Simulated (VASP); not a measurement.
A run of VASP 6.6.1 is set up as follows.

File INCAR:

```
PREC = Accurate
ENCUT = 500
EDIFF = 1E-6
ISMEAR = 0
SIGMA = 0.1
LREAL = F
LASPH = T
NELM = 120
ALGO = Normal
ISIF = 2
LWAVE = F
LCHARG = F
GGA = PE
IVDW = 12
NBANDS = 21
GGA_COMPAT = F
```

Contents of KPOINTS:

```
Automatic mesh
0
Gamma
  18 18 10
```

POSCAR

```
Ru
1.0
    2.6975000346      0.0000000000      0.0000000000
   -1.3487500173      2.3361035567      0.0000000000
    0.0000000000      0.0000000000      4.2658172315
Ru
2
Direct
    0.3333333333      0.6666666667      0.2500000000
    0.6666666667      0.3333333333      0.7500000000
```

Potentials or basis: VASP PAW PBE potentials, release 64 (Ru_pv).

Launch:

```console
$ cat potpaw_PBE.64/Ru_pv/POTCAR > POTCAR
$ mpirun -np 1 vasp_std > vasp.out
```

Q: Predict the pressure.

A: 0.0 GPa.

Q: Estimate the band gap on the k mesh.

A: Zero (bands 14 and 15 overlap by 3.18 eV).

Q: Predict the dispersion energy per atom.

A: -0.631 eV.

Run time: the PBE+D3(BJ) single point behind this (2 atoms in its input) took 75 s on one MPI rank of Intel Xeon (Emerald Rapids). The host was shared, so the time is rough.
